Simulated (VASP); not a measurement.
# Cr (Im-3m) in VASP: a series of runs

The runs below take Cr through single point, with PBE.

All numbers are computed with VASP 6.6.1; they aren't measurements. Logs are shortened: lines on timing, memory, paths and dates and some standing lists are left out, and cuts for length are marked.

## 1. The cell of the first run

Symmetry: Im-3m, No. 229, cubic system. The conventional cell has a = 2.884 Å, b = 2.884 Å, c = 2.884 Å, α = 90.00°, β = 90.00°, γ = 90.00°. Within 3.3 Å of Cr (site symmetry m-3m) lie 14 Cr at 2.50 to 2.88 Å.

## 2. Single point, PBE

File INCAR:

```
PREC = Accurate
ENCUT = 520
EDIFF = 1E-7
ISMEAR = 0
SIGMA = 0.1
LREAL = F
LASPH = T
NELM = 100
ALGO = Normal
ISIF = 2
LWAVE = F
LCHARG = F
GGA = PE
NBANDS = 12
```

File KPOINTS:

```
Automatic mesh
0
Gamma
  16 16 16
```

File POSCAR:

```
Cr
1.0
   -1.4419500000      1.4419500000      1.4419500000
    1.4419500000     -1.4419500000      1.4419500000
    1.4419500000      1.4419500000     -1.4419500000
Cr
1
Direct
    0.0000000000      0.0000000000      0.0000000000
```

Potentials or basis: VASP PAW PBE potentials, release 64 (Cr_pv).

Started as:

```sh
cat potpaw_PBE.64/Cr_pv/POTCAR > POTCAR
mpirun -np 1 vasp_std > vasp.out
```

OUTCAR:

```text
PREC = Accurate
   ENCUT = 520
   EDIFF = 1E-7
   ISMEAR = 0
   LREAL = F
   LASPH = T
   NELM = 100
   ISIF = 2
   GGA = PE

 ion  position               nearest neighbor table
   1  0.000  0.000  0.000-

  LATTYP: Found a body centered cubic cell.
 ALAT       =     2.8839000000

  Lattice vectors:

 A1 = (  -1.4419500000,   1.4419500000,   1.4419500000)
 A2 = (   1.4419500000,  -1.4419500000,   1.4419500000)
 A3 = (   1.4419500000,   1.4419500000,  -1.4419500000)

Analysis of symmetry for initial positions (statically):
=====================================================================
 Subroutine PRICEL returns:
 Original cell was already a primitive cell.

 Routine SETGRP: Setting up the symmetry group for a
 body centered cubic supercell.

 Subroutine GETGRP returns: Found 48 space group operations
 (whereof 48 operations were pure point group operations)
 out of a pool of 48 trial point group operations.

The static configuration has the point symmetry O_h .

Analysis of symmetry for dynamics (positions and initial velocities):
=====================================================================
 Subroutine PRICEL returns:
 Original cell was already a primitive cell.

 Routine SETGRP: Setting up the symmetry group for a
 body centered cubic supercell.

 Subroutine GETGRP returns: Found 48 space group operations
 (whereof 48 operations were pure point group operations)
 out of a pool of 48 trial point group operations.

The dynamic configuration has the point symmetry O_h .

 Subroutine INISYM returns: Found 48 space group operations
 (whereof 48 operations are pure point group operations),
 and found     1 'primitive' translations

----------------------------------------------------------------------------------------

                                     Primitive cell

  volume of cell :      11.9925

  direct lattice vectors                    reciprocal lattice vectors
    -1.441950000  1.441950000  1.441950000     0.000000000  0.346752661  0.346752661
     1.441950000 -1.441950000  1.441950000     0.346752661  0.000000000  0.346752661
     1.441950000  1.441950000 -1.441950000     0.346752661  0.346752661  0.000000000

  length of vectors
     2.497530662  2.497530662  2.497530662     0.490382316  0.490382316  0.490382316

  position of ions in fractional coordinates (direct lattice)
     0.000000000  0.000000000  0.000000000

  ion indices of the primitive-cell ions
   primitive index   ion index
                 1           1

----------------------------------------------------------------------------------------

 KPOINTS: Automatic mesh

Automatic generation of k-mesh.
 Grid dimensions read from file:
 generate k-points for:   16   16   16

 Generating k-lattice:

  Cartesian coordinates                     Fractional coordinates (reciprocal lattice)
     0.000000000  0.021672041  0.021672041     0.062500000  0.000000000  0.000000000
     0.021672041  0.000000000  0.021672041     0.000000000  0.062500000  0.000000000
     0.021672041  0.021672041  0.000000000     0.000000000  0.000000000  0.062500000

  Length of vectors
     0.030648895  0.030648895  0.030648895

  Shift w.r.t. Gamma in fractional coordinates (k-lattice)
     0.000000000  0.000000000  0.000000000

 Subroutine IBZKPT returns following result:
 ===========================================

 Found    145 irreducible k-points:

 Following reciprocal coordinates:
            Coordinates               Weight
  0.000000  0.000000  0.000000      1.000000
  0.062500  0.000000  0.000000     12.000000
  0.125000  0.000000  0.000000     12.000000
  0.187500  0.000000  0.000000     12.000000
  0.250000  0.000000  0.000000     12.000000
  0.312500  0.000000  0.000000     12.000000
[... 16 lines left out ...]
  0.187500  0.187500  0.000000     24.000000
  0.250000  0.187500  0.000000     48.000000
 [... further k-points ...]
   k-points           NKPTS =    145   k-points in BZ     NKDIM =    145   number of bands    NBANDS=     12
   number of dos      NEDOS =    301   number of ions     NIONS =      1
   total plane-waves  NPLWV =   8000
   dimension x,y,z NGX =    20 NGY =   20 NGZ =   20
   dimension x,y,z NGXF=    40 NGYF=   40 NGZF=   40
   ions per type =               1
   NGX,Y,Z   is equivalent  to a cutoff of  13.31, 13.31, 13.31 a.u.
   NGXF,Y,Z  is equivalent  to a cutoff of  26.63, 26.63, 26.63 a.u.
 SYSTEM =  unknown system
   PREC   = accura    normal or accurate (medium, high low for compatibility)
   ISTART =      0    job   : 0-new  1-cont  2-samecut
   ICHARG =      2    charge: 1-file 2-atom 10-const
   ISPIN  =      1    spin polarized calculation?
   LNONCOLLINEAR =      F non collinear calculations
   LSORBIT =      F    spin-orbit coupling
   LASPH  =      T    aspherical Exc in radial PAW
   ENCUT  =  520.0 eV  38.22 Ry    6.18 a.u.   4.64  4.64  4.64*2*pi/ulx,y,z
   NELM   =    100;   NELMIN=  2; NELMDL= -5     # of ELM steps
   EDIFF  = 0.1E-06   stopping-criterion for ELM
   LREAL  =      F    real-space projection
   EDIFFG = 0.1E-05   stopping-criterion for IOM
   NSW    =      0    number of steps for IOM
   IBRION =     -1    ionic relax: 0-MD 1-quasi-New 2-CG
   NFREE  =      0    steps in history (QN), initial steepest desc. (CG)
   ISIF   =      2    stress and relaxation
   ISYM   =      2    0-nonsym 1-usesym 2-fastsym
   POTIM  = 0.5000    time-step for ionic-motion
   TEBEG  =    0.0;   TEEND  =   0.0 temperature during run
   PSTRESS=    0.0 pullay stress
   NELECT =      12.0000    total number of electrons
   NUPDOWN=      -1.0000    fix difference up-down
   EMIN   =  10.00;   EMAX   =-10.00  energy-range for DOS
   EFERMI =   0.00;   METHOD = LEGACY
   ISMEAR =     0;   SIGMA  =   0.10  broadening in eV -4-tet -1-fermi 0-gaus
   EFERMI_NEDOS =   21; number of points for ismear=-14 and -15
   IALGO  =     38    algorithm
   IMIX   =      4    mixing-type and parameters
     AMIX     =   0.40;   BMIX     =  1.00
     AMIX_MAG =   1.60;   BMIX_MAG =  1.00
  volume/ion in A,a.u.               =      11.99        80.93
  Fermi-wavevector in a.u.,A,eV,Ry     =   1.637439  3.094310 36.480015  2.681205
  Thomas-Fermi vector in A             =   2.728578
   LORBIT       =      0    0 simple, 1 ext, 2 COOP (PROOUT), +10 PAW based schemes
   GGA     = PE    functional components
   LHFCALC =     F    Hartree Fock is set to
   AEXX    =    0.0000 exact exchange contribution
   IVDW    =     0    specifies the selected vdW correction
   LEPSILON=     F    determine dielectric tensor
   LRPA    =     F    only Hartree local field effects (RPA)
 non-spin polarized calculation
 Gauss-broadening in eV      SIGMA  =   0.10
  energy-cutoff  :      520.00
  volume of cell :       11.99
 maximum number of plane-waves:       336
   NGX =  9   NGY =  9   NGZ =  9

 number of electron      11.9999992 magnetization

 Free energy of the ion-electron system (eV)
  ---------------------------------------------------
  ext. energy  EPLUGINS =         0.00000000
  ---------------------------------------------------
  free energy    TOTEN  =        -9.50562677 eV

  energy without entropy =       -9.50209366  energy(sigma->0) =       -9.50386021

 E-fermi :  10.4063     XC(G=0): -13.4582

 val. band max:       10.3855821599   @ k =  -0.1875   0.1875   0.1250
 cond. band min:      10.4100416440   @ k =  -0.1875   0.1875   0.1250
 fundamental gap:      0.0244594840
 Fermi energy:        10.4063148919

 k-point     1 :       0.0000    0.0000    0.0000
  band No.  band energies     occupation
      1     -32.3378      2.00000
      2     -32.3378      2.00000
      3     -32.3378      2.00000
      4       2.7262      2.00000
      5       9.5750      2.00000
      6       9.5750      2.00000
      7       9.5750      2.00000
      8      11.5308      0.00000
      9      11.5308      0.00000
     10      17.5206      0.00000
     11      32.4543      0.00000
     12      32.4543      0.00000

 k-point     2 :       0.0625    0.0000    0.0000
  band No.  band energies     occupation
      1     -32.3700      2.00000
      2     -32.3477      2.00000
      3     -32.3379      2.00000
      4       2.8923      2.00000
      5       9.5124      2.00000
      6       9.5647      2.00000
      7       9.6852      2.00000
      8      11.4612      0.00000
      9      11.5353      0.00000
     10      17.5206      0.00000
     11      32.0221      0.00000
     12      32.3953      0.00000

 k-point     3 :       0.1250    0.0000    0.0000
  band No.  band energies     occupation
      1     -32.4612      2.00000
      2     -32.3761      2.00000
      3     -32.3384      2.00000
      4       3.3733      2.00000
      5       9.3375      2.00000
      6       9.5122      2.00000
      7      10.0067      2.00000
      8      11.3090      0.00000
      9      11.5510      0.00000
     10      17.5205      0.00000
     11      30.8176      0.00000
     12      32.0609      0.00000
[... 286 lines left out ...]
 k-point    23 :       0.1875    0.1875    0.0000
  band No.  band energies     occupation
      1     -32.8896      2.00000
      2     -32.5285      2.00000
      3     -32.3952      2.00000
      4       6.1679      2.00000
      5       8.5476      2.00000
      6       8.7961      2.00000
      7      11.0829      0.00000
      8      11.8490      0.00000
      9      12.4978      0.00000
     10      17.5193      0.00000
     11      25.7207      0.00000
     12      26.5302      0.00000

 k-point    24 :       0.2500    0.1875    0.0000
  band No.  band energies     occupation
      1     -32.9716      2.00000
      2     -32.5954      2.00000
      3     -32.4057      2.00000
      4       6.7642      2.00000
      5       8.3298      2.00000
      6       8.8654      2.00000
      7      11.2040      0.00000
      8      11.9320      0.00000
      9      13.4816      0.00000
     10      17.5186      0.00000
     11      23.7243      0.00000
     12      25.3728      0.00000

 [... further k-points ...]

------------------------ aborting loop because EDIFF is reached ----------------------------------------

  FORCE on cell =-STRESS in cart. coord.  units (eV):
  Direction    XX          YY          ZZ          XY          YZ          ZX
  --------------------------------------------------------------------------------------
  -------------------------------------------------------------------------------------
  Total       -0.7000865     -0.7000865     -0.7000865      0.0000000      0.0000000      0.0000000
  in kB      -93.5301668    -93.5301668    -93.5301668      0.0000000      0.0000000      0.0000000
  external PRESSURE =     -93.5301668 kB  Pullay stress =       0.0000000 kB

 VOLUME and BASIS-vectors are now :
 -----------------------------------------------------------------------------
  energy-cutoff  :      520.00
  volume of cell :       11.99
      direct lattice vectors                 reciprocal lattice vectors
    -1.441950000  1.441950000  1.441950000     0.000000000  0.346752661  0.346752661
     1.441950000 -1.441950000  1.441950000     0.346752661  0.000000000  0.346752661
     1.441950000  1.441950000 -1.441950000     0.346752661  0.346752661  0.000000000

 POSITION                                       TOTAL-FORCE (eV/Angst)
 -----------------------------------------------------------------------------------
      0.00000      0.00000      0.00000        -0.000000      0.000000      0.000000
 -----------------------------------------------------------------------------------
    total drift:                                0.000000     -0.000000      0.000000

  FREE ENERGIE OF THE ION-ELECTRON SYSTEM (eV)
  ---------------------------------------------------
  free  energy   TOTEN  =        -9.5056267732 eV

  energy  without entropy=       -9.5020936563  energy(sigma->0) =       -9.50386021
```

Run time: 14 s. Hardware: 1 thread of Intel Xeon Platinum 8375C at 2.90GHz (Ice Lake), shared host; peak memory 0.13 GiB.

What came out:

```
Free energy            : -9.5056 eV
Pressure               : -9.4 GPa
Band gap on the k mesh : zero (bands 6 and 7 overlap by 3.18 eV)
```

Caveat: the cell stands under tension; the run has no spin polarisation. Spin polarisation is off, so any magnetic state and its effect on volume and gap are missing.

## 3. Single point, PBE, collinear spin, antiferromagnetic start

This run uses another cell than the first one: it holds 2 atoms, not 1.

File INCAR:

```
SYSTEM = Cr
ALGO = Normal
EDIFF = 1E-6
ENCUT = 520
GGA = PE
ISIF = 2
ISMEAR = 0
ISPIN = 2
LASPH = .TRUE.
LCHARG = .FALSE.
LMAXMIX = 4
LORBIT = 11
LREAL = .FALSE.
LWAVE = .FALSE.
MAGMOM = 1.5 -1.5
NBANDS = 23
NELM = 150
PREC = Accurate
SIGMA = 0.1
```

File KPOINTS:

```
k-points
0
G
  14 14 14
  0 0 0
```

File POSCAR:

```
Cr
1.0
    2.8850000000      0.0000000000      0.0000000000
    0.0000000000      2.8850000000      0.0000000000
    0.0000000000      0.0000000000      2.8850000000
Cr
2
Direct
    0.0000000000      0.0000000000      0.0000000000
    0.5000000000      0.5000000000      0.5000000000
```

Potentials or basis: VASP PAW PBE potentials, release 64 (Cr_pv).

Started as:

```sh
cat potpaw_PBE.64/Cr_pv/POTCAR > POTCAR
mpirun -np 1 vasp_std > vasp.out
```

It took 89 s on 1 thread of Intel Xeon Platinum 8375C at 2.90GHz (Ice Lake), shared host; peak memory 0.21 GiB.

It converged, with:

```
Free energy                                           : -19.0584 eV
Pressure                                              : -3.5 GPa
Band gap on the k mesh                                : zero (filled and empty bands overlap)
Net moment                                            : 0.00 μB per cell
Site moments                                          : Cr +1.24, -1.24 μB
Valence electrons inside the program's atomic spheres : Cr 10.98
```

Levels at points of the mesh, in eV from the Fermi level:
Spin up:
| k point | band 9 | band 10 | band 11 | band 12 | band 13 | band 14 | band 15 | band 16 |
| --- | --- | --- | --- | --- | --- | --- | --- | --- |
| (0.00, 0.00, 0.00) | -4.03 | -0.86 | -0.86 | -0.86 | 1.25 | 1.25 | 2.59 | 2.59 |
| (0.50, 0.00, 0.00) | -2.01 | -1.16 | -0.83 | -0.83 | 0.14 | 0.30 | 0.30 | 1.42 |
| (0.50, 0.50, 0.00) | -2.29 | -2.29 | 1.03 | 1.06 | 1.06 | 1.09 | 1.37 | 2.05 |
| (0.50, 0.50, 0.50) | -2.54 | -1.76 | -1.76 | -1.76 | 1.09 | 1.09 | 2.11 | 2.11 |
Spin down:
| k point | band 10 | band 11 | band 12 | band 13 | band 14 | band 15 |
| --- | --- | --- | --- | --- | --- | --- |
| (0.00, 0.00, 0.00) | -0.86 | -0.86 | -0.86 | 1.25 | 1.25 | 2.59 |
| (0.50, 0.00, 0.00) | -1.16 | -0.83 | -0.83 | 0.14 | 0.30 | 0.30 |
| (0.50, 0.50, 0.00) | -2.29 | 1.03 | 1.06 | 1.06 | 1.09 | 1.37 |
| (0.50, 0.50, 0.50) | -1.76 | -1.76 | -1.76 | 1.09 | 1.09 | 2.11 |

Caveat: the cell stands under tension; an empty level that is flat over the whole mesh can mark a ghost state of the potentials, or a narrow d or f band.
